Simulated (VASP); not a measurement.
# Cu (P6_3/mmc) in VASP: a series of runs

Runs on Cu. Level: LDA. Tasks: single point.

Program: VASP 6.6.1. These are calculated values, not measurements. Logs are shortened: lines on timing, memory, paths and dates and some standing lists are left out, and cuts for length are marked.

## Step 1: The cell of the first run

Symmetry: P6_3/mmc, No. 194, hexagonal system. The conventional cell has a = 2.454 Å, b = 2.454 Å, c = 8.019 Å, α = 90.00°, β = 90.00°, γ = 120.00°. Within 3.2 Å of Cu (site symmetry -3m) lie 12 Cu at 2.45 to 2.46 Å. Within 3.2 Å of Cu (site symmetry -6m2) lie 12 Cu at 2.45 to 2.46 Å.

This isn't the form of Cu at room conditions, which is fcc.

## Step 2: Single point, LDA (10.46 Å³/atom)

INCAR

```
ALGO = Normal
EDIFF = 1E-6
ENCUT = 820
GGA = CA
GGA_COMPAT = False
ISIF = 2
ISMEAR = -1
LASPH = True
LCHARG = True
LELF = True
LREAL = False
LVHAR = True
LWAVE = False
NBANDS = 46
NELM = 120
PREC = Accurate
SIGMA = 0.1
```

KPOINTS

```
k-points
0
Gamma
  19 19 5
```

POSCAR

```
Cu
1.0
    2.4544906749      0.0000000000      0.0000000000
   -1.2272453375      2.1256512778      0.0000000000
    0.0000000000      0.0000000000      8.0194406419
Cu
4
Direct
    0.0000000000      1.0000000000      1.0000000000
    1.0000000000      1.0000000000      0.5000000000
    0.3333333333      0.6666666667      0.2500000000
    0.6666666667      0.3333333333      0.7500000000
```

Potentials or basis: VASP PAW LDA potentials, release 64 (Cu_sv_GW).

Command:

```sh
$ cat potpaw_LDA.64/Cu_sv_GW/POTCAR > POTCAR
$ mpirun -np 1 vasp_std > vasp.out
```

OUTCAR:

```text
EDIFF = 1E-6
   ENCUT = 820
   GGA = CA
   ISIF = 2
   ISMEAR = -1
   LASPH = True
   LREAL = False
   NELM = 120
   PREC = Accurate

 ion  position               nearest neighbor table
   1  0.000  0.000  0.000-   3 2.46   4 2.46   4 2.46   3 2.46   4 2.46   3 2.46
   2  0.000  0.000  0.500-   3 2.46   4 2.46   4 2.46   3 2.46   4 2.46   3 2.46
   3  0.333  0.667  0.250-   1 2.46   2 2.46   1 2.46   2 2.46   1 2.46   2 2.46
   4  0.667  0.333  0.750-   1 2.46   2 2.46   1 2.46   2 2.46   1 2.46   2 2.46

  LATTYP: Found a hexagonal cell.
 ALAT       =     2.4544906749
 C/A-ratio  =     3.2672524381

  Lattice vectors:

 A1 = (   2.4544906749,   0.0000000000,   0.0000000000)
 A2 = (  -1.2272453375,   2.1256512778,   0.0000000000)
 A3 = (   0.0000000000,   0.0000000000,   8.0194406419)

Analysis of symmetry for initial positions (statically):
=====================================================================
 Subroutine PRICEL returns:
 Original cell was already a primitive cell.

 Routine SETGRP: Setting up the symmetry group for a
 hexagonal supercell.

 Subroutine GETGRP returns: Found 24 space group operations
 (whereof 12 operations were pure point group operations)
 out of a pool of 24 trial point group operations.

The static configuration has the point symmetry D_3d.
 The point group associated with its full space group is D_6h.

Analysis of symmetry for dynamics (positions and initial velocities):
=====================================================================
 Subroutine PRICEL returns:
 Original cell was already a primitive cell.

 Routine SETGRP: Setting up the symmetry group for a
 hexagonal supercell.

 Subroutine GETGRP returns: Found 24 space group operations
 (whereof 12 operations were pure point group operations)
 out of a pool of 24 trial point group operations.

The dynamic configuration has the point symmetry D_3d.
 The point group associated with its full space group is D_6h.

 Subroutine INISYM returns: Found 24 space group operations
 (whereof 12 operations are pure point group operations),
 and found     1 'primitive' translations

----------------------------------------------------------------------------------------

                                     Primitive cell

  volume of cell :      41.8406

  direct lattice vectors                    reciprocal lattice vectors
     2.454490675  0.000000000  0.000000000     0.407416500  0.235222026  0.000000000
    -1.227245338  2.125651278  0.000000000     0.000000000  0.470444052  0.000000000
     0.000000000  0.000000000  8.019440642     0.000000000  0.000000000  0.124696976

  length of vectors
     2.454490675  2.454490675  8.019440642     0.470444052  0.470444052  0.124696976

  position of ions in fractional coordinates (direct lattice)
     0.000000000  0.000000000  0.000000000
     0.000000000  0.000000000  0.500000000
     0.333333333  0.666666667  0.250000000
     0.666666667  0.333333333  0.750000000

  ion indices of the primitive-cell ions
   primitive index   ion index
                 1           1
                 2           2
                 3           3
                 4           4

----------------------------------------------------------------------------------------

 KPOINTS: k-points

Automatic generation of k-mesh.
 Grid dimensions read from file:
 generate k-points for:   19   19    5

 Generating k-lattice:

  Cartesian coordinates                     Fractional coordinates (reciprocal lattice)
     0.021442974  0.012380107  0.000000000     0.052631579  0.000000000  0.000000000
     0.000000000  0.024760213  0.000000000     0.000000000  0.052631579  0.000000000
     0.000000000  0.000000000  0.024939395     0.000000000  0.000000000  0.200000000

  Length of vectors
     0.024760213  0.024760213  0.024939395

  Shift w.r.t. Gamma in fractional coordinates (k-lattice)
     0.000000000  0.000000000  0.000000000

 Subroutine IBZKPT returns following result:
 ===========================================

 Found    120 irreducible k-points:

 Following reciprocal coordinates:
            Coordinates               Weight
  0.000000  0.000000  0.000000      1.000000
  0.052632  0.000000  0.000000      6.000000
  0.105263  0.000000  0.000000      6.000000
  0.157895  0.000000  0.000000      6.000000
  0.210526  0.000000  0.000000      6.000000
  0.263158  0.000000  0.000000      6.000000
[... 16 lines left out ...]
  0.263158  0.105263  0.000000     12.000000
  0.315789  0.105263  0.000000     12.000000
 [... further k-points ...]
   k-points           NKPTS =    120   k-points in BZ     NKDIM =    120   number of bands    NBANDS=     46
   number of dos      NEDOS =    301   number of ions     NIONS =      4
   total plane-waves  NPLWV =  46080
   dimension x,y,z NGX =    24 NGY =   24 NGZ =   80
   dimension x,y,z NGXF=    48 NGYF=   48 NGZF=  160
   ions per type =               4
   NGX,Y,Z   is equivalent  to a cutoff of  16.26, 16.26, 16.58 a.u.
   NGXF,Y,Z  is equivalent  to a cutoff of  32.51, 32.51, 33.17 a.u.
 SYSTEM =  unknown system
   PREC   = accura    normal or accurate (medium, high low for compatibility)
   ISTART =      0    job   : 0-new  1-cont  2-samecut
   ICHARG =      2    charge: 1-file 2-atom 10-const
   ISPIN  =      1    spin polarized calculation?
   LNONCOLLINEAR =      F non collinear calculations
   LSORBIT =      F    spin-orbit coupling
   LASPH  =      T    aspherical Exc in radial PAW
   ENCUT  =  820.0 eV  60.27 Ry    7.76 a.u.   5.73  5.73 18.72*2*pi/ulx,y,z
   NELM   =    120;   NELMIN=  2; NELMDL= -5     # of ELM steps
   EDIFF  = 0.1E-05   stopping-criterion for ELM
   LREAL  =      F    real-space projection
   EDIFFG = 0.1E-04   stopping-criterion for IOM
   NSW    =      0    number of steps for IOM
   IBRION =     -1    ionic relax: 0-MD 1-quasi-New 2-CG
   NFREE  =      0    steps in history (QN), initial steepest desc. (CG)
   ISIF   =      2    stress and relaxation
   ISYM   =      2    0-nonsym 1-usesym 2-fastsym
   POTIM  = 0.5000    time-step for ionic-motion
   TEBEG  =    0.0;   TEEND  =   0.0 temperature during run
   PSTRESS=    0.0 pullay stress
   NELECT =      76.0000    total number of electrons
   NUPDOWN=      -1.0000    fix difference up-down
   EMIN   =  10.00;   EMAX   =-10.00  energy-range for DOS
   EFERMI =   0.00;   METHOD = LEGACY
   ISMEAR =    -1;   SIGMA  =   0.10  broadening in eV -4-tet -1-fermi 0-gaus
   EFERMI_NEDOS =   21; number of points for ismear=-14 and -15
   IALGO  =     38    algorithm
   IMIX   =      4    mixing-type and parameters
     AMIX     =   0.40;   BMIX     =  1.00
     AMIX_MAG =   1.60;   BMIX_MAG =  1.00
  volume/ion in A,a.u.               =      10.46        70.59
  Fermi-wavevector in a.u.,A,eV,Ry     =   1.997470  3.774670 54.285684  3.989885
  Thomas-Fermi vector in A             =   3.013658
   LORBIT       =      0    0 simple, 1 ext, 2 COOP (PROOUT), +10 PAW based schemes
   GGA     = CA    functional components
   LHFCALC =     F    Hartree Fock is set to
   AEXX    =    0.0000 exact exchange contribution
   IVDW    =     0    specifies the selected vdW correction
   LEPSILON=     F    determine dielectric tensor
   LRPA    =     F    only Hartree local field effects (RPA)
 non-spin polarized calculation
  energy-cutoff  :      820.00
  volume of cell :       41.84
 maximum number of plane-waves:      2250
 NGX is ok and might be reduce to    24

 number of electron      75.9999969 magnetization

 Free energy of the ion-electron system (eV)
  ---------------------------------------------------
  ext. energy  EPLUGINS =         0.00000000
  ---------------------------------------------------
  free energy    TOTEN  =       -19.39360099 eV

  energy without entropy =      -19.35747667  energy(sigma->0) =      -19.37553883

 E-fermi :   8.8241     XC(G=0): -14.6317

 val. band max:        8.8115612447   @ k =   0.1579   0.0526   0.4000
 cond. band min:       8.8364076220   @ k =   0.4737   0.0000   0.2000
 fundamental gap:      0.0248463773
 Fermi energy:         8.8240745165

 k-point     1 :       0.0000    0.0000    0.0000
  band No.  band energies     occupation
      1    -103.0332      2.00000
      2    -103.0213      2.00000
      3    -103.0188      2.00000
      4    -103.0067      2.00000
      5     -61.0685      2.00000
      6     -60.9817      2.00000
[... 38 lines left out ...]
     45      31.9313      0.00000
     46      32.5813      0.00000

 k-point     2 :       0.0526    0.0000    0.0000
  band No.  band energies     occupation
      1    -103.0326      2.00000
      2    -103.0209      2.00000
      3    -103.0183      2.00000
      4    -103.0064      2.00000
      5     -61.0670      2.00000
      6     -60.9823      2.00000
[... 38 lines left out ...]
     45      31.0107      0.00000
     46      31.1972      0.00000

 k-point     3 :       0.1053    0.0000    0.0000
  band No.  band energies     occupation
      1    -103.0309      2.00000
      2    -103.0196      2.00000
      3    -103.0170      2.00000
      4    -103.0056      2.00000
      5     -61.0627      2.00000
      6     -60.9843      2.00000
[... 38 lines left out ...]
     45      29.0937      0.00000
     46      29.1477      0.00000

 k-point     4 :       0.1579    0.0000    0.0000
  band No.  band energies     occupation
      1    -103.0280      2.00000
      2    -103.0174      2.00000
      3    -103.0148      2.00000
      4    -103.0042      2.00000
      5     -61.0554      2.00000
      6     -60.9890      2.00000
[... 920 lines left out ...]
     45      22.5796      0.00000
     46      24.3834      0.00000

 k-point    23 :       0.2632    0.1053    0.0000
  band No.  band energies     occupation
      1    -103.0148      2.00000
      2    -103.0082      2.00000
      3    -103.0057      2.00000
      4    -102.9990      2.00000
      5     -61.0341      2.00000
      6     -61.0326      2.00000
[... 38 lines left out ...]
     45      21.7077      0.00000
     46      24.1999      0.00000

 k-point    24 :       0.3158    0.1053    0.0000
  band No.  band energies     occupation
      1    -103.0110      2.00000
      2    -103.0058      2.00000
      3    -103.0033      2.00000
      4    -102.9982      2.00000
      5     -61.0477      2.00000
      6     -61.0467      2.00000
[... 38 lines left out ...]
     45      21.0237      0.00000
     46      23.5294      0.00000

 [... further k-points ...]

------------------------ aborting loop because EDIFF is reached ----------------------------------------

  FORCE on cell =-STRESS in cart. coord.  units (eV):
  Direction    XX          YY          ZZ          XY          YZ          ZX
  --------------------------------------------------------------------------------------
  -------------------------------------------------------------------------------------
  Total        1.8360829      1.8360829      2.1153241     -0.0000000     -0.0000000     -0.0000000
  in kB       70.3081045     70.3081045     81.0009341     -0.0000000     -0.0000000     -0.0000000
  external PRESSURE =      73.8723810 kB  Pullay stress =       0.0000000 kB

 VOLUME and BASIS-vectors are now :
 -----------------------------------------------------------------------------
  energy-cutoff  :      820.00
  volume of cell :       41.84
      direct lattice vectors                 reciprocal lattice vectors
     2.454490675  0.000000000  0.000000000     0.407416500  0.235222026  0.000000000
    -1.227245338  2.125651278  0.000000000     0.000000000  0.470444052  0.000000000
     0.000000000  0.000000000  8.019440642     0.000000000  0.000000000  0.124696976

 POSITION                                       TOTAL-FORCE (eV/Angst)
 -----------------------------------------------------------------------------------
      0.00000      0.00000      0.00000        -0.000000      0.000000      0.000000
      0.00000      0.00000      4.00972        -0.000000      0.000000      0.000000
     -0.00000      1.41710      2.00486        -0.000000      0.000000      0.000000
      1.22725      0.70855      6.01458         0.000000     -0.000000     -0.000000
 -----------------------------------------------------------------------------------
    total drift:                               -0.000000      0.000000     -0.000000

  FREE ENERGIE OF THE ION-ELECTRON SYSTEM (eV)
  ---------------------------------------------------
  free  energy   TOTEN  =       -19.3936009874 eV

  energy  without entropy=      -19.3574766719  energy(sigma->0) =      -19.37553883
```

It took 3.8 min on 1 thread of Intel Xeon 6975P-C (Granite Rapids), shared host; peak memory 0.45 GiB.

What came out:

```
Free energy            : -19.3936 eV
Pressure               : 7.4 GPa
Band gap on the k mesh : zero (bands 38 and 39 overlap by 5.67 eV)
```

Caveat: the cell stands under pressure.

(Continued in part 2 of 2.)

The gap in the log of VASP goes by the Fermi energy; the results here count the filled bands.